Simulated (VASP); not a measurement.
Wanted: the native input for a VASP 6.6.1 run.

- Task: single point
- Functional: r2SCAN
- Potentials or basis: VASP PAW PBE potentials, release 64 (Mg_sv, O)
- Cutoff: 920 eV
- k mesh: 12 × 12 × 12
- Occupations: gaussian, width 0.05 eV
- Spin: no spin polarisation
- Dipole correction: no
- Further INCAR settings: ALGO = Normal; EDIFF = 1e-06; NBANDS = 18

MgO2:

```xyz
3
Lattice="1.6690 0.9636 3.2145 -1.6690 0.9636 3.2145 0.0000 -1.9271 3.2145" Properties=species:S:1:pos:R:3 pbc="T T T"
Mg    0.0000    0.0000    0.0000
O     0.0000    0.0000    4.1349
O     0.0000    0.0000    5.5084
```

This cell differs from its parent crystal: strain +0.040 along x and y, -0.080 along z.

The input as run:

POSCAR

```
MgO2
1.0
    1.6689514567      0.9635695728      3.2144605649
   -1.6689514567      0.9635695728      3.2144605649
    0.0000000000     -1.9271391455      3.2144605649
Mg O
1 2
Direct
    0.0000000000      0.0000000000      0.0000000000
    0.4287860000      0.4287860000      0.4287860000
    0.5712140000      0.5712140000      0.5712140000
```

INCAR.step1

```
SYSTEM = MgO2
ALGO     = Normal         ! electronic algorithm
EDIFF    = 1E-5           ! SCF threshold, eV
ENCUT    = 920            ! plane-wave cutoff, eV
GGA      = PE             ! functional
GGA_COMPAT= .FALSE.      
ISMEAR   = 0              ! smearing method
LASPH    = .TRUE.         ! aspherical terms in the spheres
LCHARG   = .FALSE.        ! write CHGCAR
LREAL    = .FALSE.        ! projectors in reciprocal space
LWAVE    = .TRUE.         ! write WAVECAR
NBANDS   = 18             ! bands
NELM     = 120            ! most SCF steps
PREC     = Accurate       ! precision mode
SIGMA    = 0.05           ! smearing width, eV
```

INCAR.step2

```
SYSTEM = MgO2
ALGO     = Normal         ! electronic algorithm
EDIFF    = 1E-6           ! SCF threshold, eV
ENCUT    = 920            ! plane-wave cutoff, eV
GGA_COMPAT= .FALSE.      
ISIF     = 2              ! what is computed and relaxed
ISMEAR   = 0              ! smearing method
ISTART   = 1            
LASPH    = .TRUE.         ! aspherical terms in the spheres
LCHARG   = .FALSE.        ! write CHGCAR
LMIXTAU  = .TRUE.       
LREAL    = .FALSE.        ! projectors in reciprocal space
LWAVE    = .FALSE.        ! write WAVECAR
METAGGA  = R2SCAN         ! meta-GGA
NBANDS   = 18             ! bands
NELM     = 120            ! most SCF steps
PREC     = Accurate       ! precision mode
SIGMA    = 0.05           ! smearing width, eV
```

KPOINTS

```
k-points
0
G
  12 12 12
  0 0 0
```

Potentials or basis: VASP PAW PBE potentials, release 64 (Mg_sv, O).

Run with:

```sh
$ cat potpaw_PBE.64/Mg_sv/POTCAR potpaw_PBE.64/O/POTCAR > POTCAR
$ cp INCAR.step1 INCAR
$ mpirun -np 1 vasp_std > vasp.out
$ cp INCAR.step2 INCAR
$ mpirun -np 1 vasp_std > vasp.out
```

Results of the run:

The pressure is 5.6 GPa. The largest force is 4.031 eV/Å and the band gap on the k mesh is 3.33 eV (least direct gap 3.63 eV).

Caveat: the cell differs from its parent crystal (strain +0.040 along x and y, -0.080 along z); the stress differs along the axes, from -13 to 43 GPa; the PAW data sets were made with another functional, which shifts forces and pressure a little.

Wall time 12 min on 1 thread of AMD EPYC 9R45 96-Core Processor (Zen 5), on a shared host, peak memory 0.37 GiB.
